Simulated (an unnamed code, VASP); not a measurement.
## One calculation of Mg5Se, two programs

Contents of INCAR:

```
SYSTEM = Mg5Se
ALGO = Normal ; EDIFF = 1E-6
EDIFFG = -0.04 ; ENCUT = 600
GGA = PE ; IBRION = 2
ISIF = 3 ; ISMEAR = 0
LASPH = .TRUE. ; LCHARG = .FALSE.
LREAL = .FALSE. ; LWAVE = .FALSE.
NELM = 80 ; NSW = 90
PREC = Accurate ; SIGMA = 0.1
```

KPOINTS

```
k-points
0
G
  4 4 4
  0 0 0
```

Contents of POSCAR:

```
Mg5Se
1.0
    0.0000000000      3.7982900700      3.7982900700
    3.7982900700      0.0000000000      3.7982900700
    3.7982900700      3.7982900700      0.0000000000
Mg Se
5 1
Direct
    0.1250000000      0.6250000000      0.6250000000
    0.6250000000      0.6250000000      0.6250000000
    0.6250000000      0.1250000000      0.6250000000
    0.6250000000      0.6250000000      0.1250000000
    0.2500000000      0.2500000000      0.2500000000
    0.0000000000      0.0000000000      0.0000000000
```

Input for the unnamed code:

```yaml
crystal:
  lattice:
    - [0.0, 3.79829007, 3.79829007]
    - [3.79829007, 0.0, 3.79829007]
    - [3.79829007, 3.79829007, 0.0]
  atoms:
    - { symbol: Mg, position: [0.125, 0.625, 0.625] }
    - { symbol: Mg, position: [0.625, 0.625, 0.625] }
    - { symbol: Mg, position: [0.625, 0.125, 0.625] }
    - { symbol: Mg, position: [0.625, 0.625, 0.125] }
    - { symbol: Mg, position: [0.25, 0.25, 0.25] }
    - { symbol: Se, position: [0.0, 0.0, 0.0] }
basis:
  ecutwfc: 420
kpoints:
  mp_grid: { grid: [4, 4, 4] }
hamiltonian:
  xc: pbe
scf:
  occupations: { method: gaussian, width: 0.1 }
  lower_state_search: "off"
output:
  forces: true
  stress: true
  eigenvalues: true
relax:
  adjacent_minimum: "off"
  f_tol: 0.04
  max_steps: 70
  cell: { stress_tol: 0.4 }
```

Change from the starting cell: species swapped into the DyCu5 type (F-43m, No. 216).

Alike in both runs: task relaxation of cell and atoms; functional PBE; k mesh 4 × 4 × 4; occupations gaussian, width 0.1 eV; no spin polarisation.

|  | VASP | unnamed code |
| --- | --- | --- |
| version | VASP 6.6.1 | unnamed code |
| potentials or method | VASP PAW PBE potentials, release 64 (Mg, Se), cutoff 600 eV | scalar-relativistic, plane waves, PAW |
| valence electrons in the cell | 16 | 66 |

|  | VASP | unnamed code | unnamed code less VASP |
| --- | --- | --- | --- |
| gap on the k mesh at the Fermi level, each at its own relaxed structure (eV) | none | none | - |
| relaxed volume (Å³/atom) | 23.49 | 23.32 | -0.170 |
| relaxed cell length with the largest relative difference (Å) | 5.841 | 5.827 | -0.0141 |

A gap of «none» marks a metal or a gap that the smearing closes. VASP's potentials hold 16 valence electrons a cell and the unnamed code's 66, so a difference there can come from the potentials and not from the codes.

Noted on VASP's run: the volume moved by over 15 %.

Time and hardware:

- unnamed code: 26 s of wall time on 1 thread of an AMD EPYC (Zen 3), started by `dft run input.yaml --threads 1 --pin off --max-ram 2560MiB --backend cpu --events-out ev --progress --plain --runs-dir out`.

Each time is that of a single run on a host shared with other jobs, which can slow it. The unnamed code's time covers its whole relaxation, of 5 steps. The unnamed code was a development build. These times show the scale of the cost.
